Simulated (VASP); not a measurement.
## Mn: single point with PBE

Crystal: Mn.

```
Mn
1.0
     2.07373    0.00000    0.00000
    -1.03686    1.79590    0.00000
     0.00000    0.00000    3.33462
Mn
2
Direct
  0.33333 0.66667 0.25000
  0.66667 0.33333 0.75000
```

This isn't the form of Mn at room conditions, which is a 58-atom cubic cell.

```json
{
  "Program": "VASP 6.6.1",
  "Task": "single point",
  "Functional": "PBE",
  "Potentials or basis": "VASP PAW PBE potentials, release 64 (Mn_sv)",
  "Cutoff": "680 eV",
  "k mesh": "17 × 17 × 9",
  "Occupations": "fermi-dirac, width 0.05 eV",
  "Spin": "no spin polarisation",
  "Dipole correction": "no",
  "Further INCAR settings": "ALGO = Normal; EDIFF = 1e-06; NBANDS = 22"
}
```

- Pressure: 474.6 GPa
- Band gap on the k mesh: zero (bands 15 and 16 overlap by 4.16 eV)

Stress tensor (GPa, compression positive):
```
474.52   0.00   0.00
  0.00 474.52   0.00
  0.00   0.00 474.82
```

Levels at points of the mesh, in eV from the Fermi level:
```tsv
k point	band 11	band 12	band 13	band 14	band 15	band 16	band 17	band 18	band 19	band 20
(0.00, 0.00, 0.00)	-2.44	-2.44	-2.32	-1.32	-1.32	-0.29	-0.29	3.15	3.15	3.25
```

Wall time 63 s on 1 thread of Intel(R) Xeon(R) Platinum 8375C CPU @ 2.90GHz (Ice Lake), with other jobs on the host, peak memory 0.16 GiB.

Caveat: atoms lie so close that the PAW spheres overlap strongly, which falsifies energies and pressures; the cell stands under pressure; the run has no spin polarisation. Spin polarisation is off, so any magnetic state and its effect on volume and gap are missing.
